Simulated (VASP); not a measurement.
Input of a VASP 6.6.1 run:

The input POSCAR:

```
SnTeSe
1.0
    3.9915431351      0.0000000000      0.0000000000
   -1.9957715675      3.4567777553      0.0000000000
    0.0000000000      0.0000000000     30.3372957568
Sn Se Te
1 1 1
Direct
    0.0000000000      0.0000000000      0.2992540689
    0.3333333333      0.6666666667      0.3499058167
    0.6666666667      0.3333333333      0.2408337453
```

File INCAR.step1:

```
SYSTEM = SnTeSe
PREC     = Accurate       ! precision mode
ENCUT    = 520            ! plane-wave cutoff, eV
ISMEAR   = -1             ! smearing method
SIGMA    = 0.02           ! smearing width, eV
LREAL    = .FALSE.        ! projectors in reciprocal space
LASPH    = .TRUE.         ! aspherical terms in the spheres
NELM     = 80             ! most SCF steps
LDIPOL   = .TRUE.       
IDIPOL   = 3            
DIPOL    = 0.5 0.5 0.297
NBANDS   = 20             ! bands
GGA      = PE             ! functional
ALGO     = Normal         ! electronic algorithm
EDIFF    = 1E-4           ! SCF threshold, eV
LWAVE    = .TRUE.         ! write WAVECAR
LCHARG   = .FALSE.        ! write CHGCAR
```

File INCAR.step2:

```
SYSTEM = SnTeSe
PREC     = Accurate       ! precision mode
ENCUT    = 520            ! plane-wave cutoff, eV
EDIFF    = 1E-7           ! SCF threshold, eV
ISMEAR   = -1             ! smearing method
SIGMA    = 0.02           ! smearing width, eV
LREAL    = .FALSE.        ! projectors in reciprocal space
LASPH    = .TRUE.         ! aspherical terms in the spheres
NELM     = 80             ! most SCF steps
ALGO     = Normal         ! electronic algorithm
ISIF     = 2              ! what is computed and relaxed
LWAVE    = .FALSE.        ! write WAVECAR
LCHARG   = .TRUE.         ! write CHGCAR
LDIPOL   = .TRUE.       
IDIPOL   = 3            
DIPOL    = 0.5 0.5 0.297
METAGGA  = R2SCAN         ! meta-GGA
LMIXTAU  = .TRUE.       
LELF     = .TRUE.         ! ELF
LVHAR    = .TRUE.       
LVACPOTAV= .TRUE.       
NBANDS   = 20             ! bands
ISTART   = 1
```

The input KPOINTS:

```
Automatic mesh
0
G
  6 6 1
  0 0 0
```

Potentials or basis: VASP PAW PBE potentials, release 64 (Sn_d, Se, Te).

Run with:

```sh
$ cat potpaw_PBE.64/Sn_d/POTCAR potpaw_PBE.64/Se/POTCAR potpaw_PBE.64/Te/POTCAR > POTCAR
$ cp INCAR.step1 INCAR
$ mpirun -np 1 vasp_std > vasp.out
$ cp INCAR.step2 INCAR
$ mpirun -np 1 vasp_std > vasp.out
```

Q: What does it give for the ionisation potential of the upper face?

A: 5.74 eV.

Q: Estimate the band gap on the k mesh.

A: 0.15 eV (least direct gap 0.77 eV).

Q: Estimate the largest force.

A: 0.017 eV/Å.

Forces on the atoms (eV/Å):
```
Sn   0.000  0.000  0.004
Se   0.000  0.000  0.013
Te   0.000  0.000 -0.017
```

Caveat: the PAW data sets were made with another functional, which shifts forces and pressure a little; spin-orbit coupling is left out, which moves the levels of the heavy elements.

Cost: the r2SCAN single point behind this (3 atoms in its input) took 8.3 min on one MPI rank of Intel Xeon 6975P-C (Granite Rapids). The host was shared, so the time is rough.
